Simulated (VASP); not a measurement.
# Pt (P6_3/mmc) in VASP: relaxation of cell and atoms with PBEsol

Aim: the relaxation of cell and atoms of Pt with PBEsol.

Everything below comes from runs of VASP 6.6.1. Logs are shortened: lines on timing, memory, paths and dates and some standing lists are left out, and cuts for length are marked.

### Step 1. The cell of the first run

Symmetry: P6_3/mmc, No. 194, hexagonal system. The conventional cell has a = 2.761 Å, b = 2.761 Å, c = 4.792 Å, α = 90.00°, β = 90.00°, γ = 120.00°. Within 3.6 Å of Pt (site symmetry -6m2) lie 12 Pt at 2.76 to 2.88 Å.

This isn't the form of Pt at room conditions, which is fcc.

### Step 2. Relaxation of cell and atoms, PBEsol

The input, INCAR:

```
PREC = Accurate ; ENCUT = 500
EDIFF = 1E-7 ; ISMEAR = 1
SIGMA = 0.1 ; LREAL = F
LASPH = T ; NELM = 120
ALGO = Normal ; ISIF = 3
LWAVE = F ; LCHARG = F
GGA = PS ; IBRION = 2
NSW = 80 ; EDIFFG = -0.03
GGA_COMPAT = F ; NELMIN = 4
```

The input, KPOINTS:

```
Automatic mesh
0
Gamma
  9 9 5
```

The input, POSCAR:

```
Pt
1.0
    2.7606656200      0.0000000000      0.0000000000
   -1.3803328100      2.3908065500      0.0000000000
    0.0000000000      0.0000000000      4.7921340000
Pt
2
Direct
    0.6666666689      0.3333333305      0.7500000000
    0.3333333311      0.6666666695      0.2500000000
```

Potentials or basis: VASP PAW PBE potentials, release 64 (Pt).

Launch:

```sh
cat potpaw_PBE.64/Pt/POTCAR > POTCAR
mpirun -np 1 vasp_std > vasp.out
```

OUTCAR:

```text
PREC = Accurate
   ENCUT = 500
   EDIFF = 1E-7
   ISMEAR = 1
   LREAL = F
   LASPH = T
   NELM = 120
   ISIF = 3
   GGA = PS
   IBRION = 2
   NSW = 80
   EDIFFG = -0.03
   NELMIN = 4

 ion  position               nearest neighbor table
   1  0.667  0.333  0.750-   2 2.88   2 2.88   2 2.88   2 2.88   2 2.88   2 2.88
   2  0.333  0.667  0.250-   1 2.88   1 2.88   1 2.88   1 2.88   1 2.88   1 2.88

  LATTYP: Found a hexagonal cell.
 ALAT       =     2.7606656200
 C/A-ratio  =     1.7358618028

  Lattice vectors:

 A1 = (   2.7606656200,   0.0000000000,   0.0000000000)
 A2 = (  -1.3803328100,   2.3908065500,   0.0000000000)
 A3 = (   0.0000000000,   0.0000000000,   4.7921340000)

Analysis of symmetry for initial positions (statically):
=====================================================================
 Subroutine PRICEL returns:
 Original cell was already a primitive cell.

 Routine SETGRP: Setting up the symmetry group for a
 hexagonal supercell.

 Subroutine GETGRP returns: Found 24 space group operations
 (whereof 12 operations were pure point group operations)
 out of a pool of 24 trial point group operations.

The static configuration has the point symmetry D_3d.
 The point group associated with its full space group is D_6h.

Analysis of symmetry for dynamics (positions and initial velocities):
=====================================================================
 Subroutine PRICEL returns:
 Original cell was already a primitive cell.

 Routine SETGRP: Setting up the symmetry group for a
 hexagonal supercell.

 Subroutine GETGRP returns: Found 24 space group operations
 (whereof 12 operations were pure point group operations)
 out of a pool of 24 trial point group operations.

The dynamic configuration has the point symmetry D_3d.
 The point group associated with its full space group is D_6h.

 Subroutine INISYM returns: Found 24 space group operations
 (whereof 12 operations are pure point group operations),
 and found     1 'primitive' translations

----------------------------------------------------------------------------------------

                                     Primitive cell

  volume of cell :      31.6291

  direct lattice vectors                    reciprocal lattice vectors
     2.760665620  0.000000000  0.000000000     0.362231482  0.209134445  0.000000000
    -1.380332810  2.390806550  0.000000000     0.000000000  0.418268889  0.000000000
[... 101 lines left out ...]
   EFERMI_NEDOS =   21; number of points for ismear=-14 and -15
   IALGO  =     38    algorithm
   IMIX   =      4    mixing-type and parameters
     AMIX     =   0.40;   BMIX     =  1.00
     AMIX_MAG =   1.60;   BMIX_MAG =  1.00
  volume/ion in A,a.u.               =      15.81       106.72
  Fermi-wavevector in a.u.,A,eV,Ry     =   1.405149  2.655347 26.863944  1.974444
  Thomas-Fermi vector in A             =   2.527639
   LORBIT       =      0    0 simple, 1 ext, 2 COOP (PROOUT), +10 PAW based schemes
   GGA     = PS    functional components
   LHFCALC =     F    Hartree Fock is set to
   AEXX    =    0.0000 exact exchange contribution
   IVDW    =     0    specifies the selected vdW correction
   LEPSILON=     F    determine dielectric tensor
   LRPA    =     F    only Hartree local field effects (RPA)
 conjugate gradient relaxation of ions
 non-spin polarized calculation
 Methfessel and Paxton  Order N= 1 SIGMA  =   0.10
  energy-cutoff  :      500.00
  volume of cell :       31.63
 maximum number of plane-waves:       825
   NGX = 11   NGY = 11   NGZ = 17

--------------------------------------- Ionic step        1  -------------------------------------------

 number of electron      19.9999999 magnetization

 Free energy of the ion-electron system (eV)
  ---------------------------------------------------
  ext. energy  EPLUGINS =         0.00000000
  ---------------------------------------------------
  free energy    TOTEN  =       -13.78962677 eV

  energy without entropy =      -13.79091411  energy(sigma->0) =      -13.79005588

------------------------ aborting loop because EDIFF is reached ----------------------------------------

  FORCE on cell =-STRESS in cart. coord.  units (eV):
  Direction    XX          YY          ZZ          XY          YZ          ZX
  --------------------------------------------------------------------------------------
  -------------------------------------------------------------------------------------
  Total       -2.3556289     -2.3556289     -2.1916013      0.0000000     -0.0000000     -0.0000000
  in kB     -119.3246740   -119.3246732   -111.0158360      0.0000000     -0.0000000     -0.0000000
  external PRESSURE =    -116.5550610 kB  Pullay stress =       0.0000000 kB
[... 167 lines left out ...]
--------------------------------------- Ionic step        6  -------------------------------------------

 number of electron      20.0000001 magnetization

 Free energy of the ion-electron system (eV)
  ---------------------------------------------------
  ext. energy  EPLUGINS =         0.00000000
  ---------------------------------------------------
  free energy    TOTEN  =       -13.84471030 eV

  energy without entropy =      -13.84527274  energy(sigma->0) =      -13.84489778

 E-fermi :  11.1084     XC(G=0): -13.6230

 val. band max:       11.1027087953   @ k =   0.4444   0.0000   0.0000
 cond. band min:      11.1347689078   @ k =   0.3333   0.1111   0.2000
 fundamental gap:      0.0320601126
 Fermi energy:        11.1083941250

 k-point     1 :       0.0000    0.0000    0.0000
  band No.  band energies     occupation
      1       0.7960      2.00000
      2       3.5247      2.00000
      3       6.8366      2.00000
      4       7.3852      2.00000
      5       7.3852      2.00000
      6       7.7908      2.00000
      7       7.7908      2.00000
      8       9.0933      2.00000
      9       9.0933      2.00000
     10      10.0998      2.00000
     11      10.8327      2.00068
     12      10.8327      2.00068
     13      16.0682      0.00000
     14      26.0631      0.00000
[... 377 lines left out ...]
      1       5.4457      2.00000
      2       5.8094      2.00000
      3       5.8094      2.00000
      4       6.4630      2.00000
      5       7.1222      2.00000
      6       7.1222      2.00000
      7       8.2775      2.00000
      8       9.7749      2.00000
      9      10.4953      2.00000
     10      10.4953      2.00000
     11      15.8885      0.00000
     12      15.8885      0.00000
     13      17.7313      0.00000
     14      21.1931      0.00000

 [... further k-points ...]
[... 5 lines left out ...]
  --------------------------------------------------------------------------------------
  -------------------------------------------------------------------------------------
  Total        0.0182038      0.0182038      0.0585383     -0.0000000      0.0000000      0.0000000
  in kB        0.9668623      0.9668623      3.1091633     -0.0000000      0.0000000      0.0000000
  external PRESSURE =       1.6809626 kB  Pullay stress =       0.0000000 kB
[... 17 lines left out ...]
  FREE ENERGIE OF THE ION-ELECTRON SYSTEM (eV)
  ---------------------------------------------------
  free  energy   TOTEN  =       -13.8447103035 eV

  energy  without entropy=      -13.8452727374  energy(sigma->0) =      -13.84489778

 reached required accuracy - stopping structural energy minimisation
```

CONTCAR:

```text
Pt
   1.00000000000000
     2.7218419556668363   -0.0000000000000000   -0.0000000000000000
    -1.3609209778334181    2.3571842707702966   -0.0000000000000000
    -0.0000000000000000   -0.0000000000000000    4.7016582800852111
  Pt
     2
Direct
     0.6666666688999996    0.3333333304999968    0.7500000000000000
     0.3333333311000004    0.6666666695000032    0.2500000000000000

  0.00000000E+00  0.00000000E+00  0.00000000E+00
  0.00000000E+00  0.00000000E+00  0.00000000E+00
```

It took 60 s on 1 thread of Intel Xeon 8481C, shared host; peak memory 0.15 GiB.

Results:

| Property | Result |
| --- | --- |
| Free energy | -13.8447 eV |
| Relaxed volume | 15.08 Å³/atom |
| Relaxed cell | a = 2.722 Å, b = 2.722 Å, c = 4.702 Å, α = 90.00°, β = 90.00°, γ = 120.00° |
| Space group after relaxing (to 0.1 Å) | P6_3/mmc (No. 194) |
| Energy gained by relaxing | 27.5 meV/atom |
| Ionic steps | 6 |
| Pressure after relaxing | 0.2 GPa |
| Band gap on the k mesh | zero (bands 10 and 11 overlap by 1.10 eV) |

Step by step:
| step | energy change (eV) | largest force (eV/Å) | pressure (GPa) | volume (Å³) |
| --- | --- | --- | --- | --- |
| 1 | 0.0000 | 0.0000 | -11.66 | 31.63 |
| 2 | 0.4355 | 0.0000 | 50.26 | 26.65 |
| 3 | -0.0545 | 0.0000 | -0.65 | 30.27 |
| 4 | -0.0546 | 0.0000 | -0.15 | 30.22 |
| 5 | -0.0546 | 0.0000 | 0.11 | 30.19 |
| 6 | -0.0551 | 0.0000 | 0.17 | 30.17 |

Final structure:
```xyz
2
Lattice="2.7218 0.0000 0.0000 -1.3609 2.3572 0.0000 0.0000 0.0000 4.7017" Properties=species:S:1:pos:R:3 pbc="T T T"
Pt    1.3609    0.7857    3.5262
Pt    0.0000    1.5715    1.1754
```

Levels at points of the mesh, in eV from the Fermi level:
| k point | band 6 | band 7 | band 8 | band 9 | band 10 | band 11 | band 12 | band 13 | band 14 |
| --- | --- | --- | --- | --- | --- | --- | --- | --- | --- |
| (0.00, 0.00, 0.00) | -3.32 | -3.32 | -2.02 | -2.02 | -1.01 | -0.28 | -0.28 | 4.96 | 14.95 |

Caveat: the PAW data sets were made with another functional, which shifts forces and pressure a little; spin-orbit coupling is left out, which moves the levels of the heavy elements.

The gap in the log of VASP goes by the Fermi energy; the results here count the filled bands.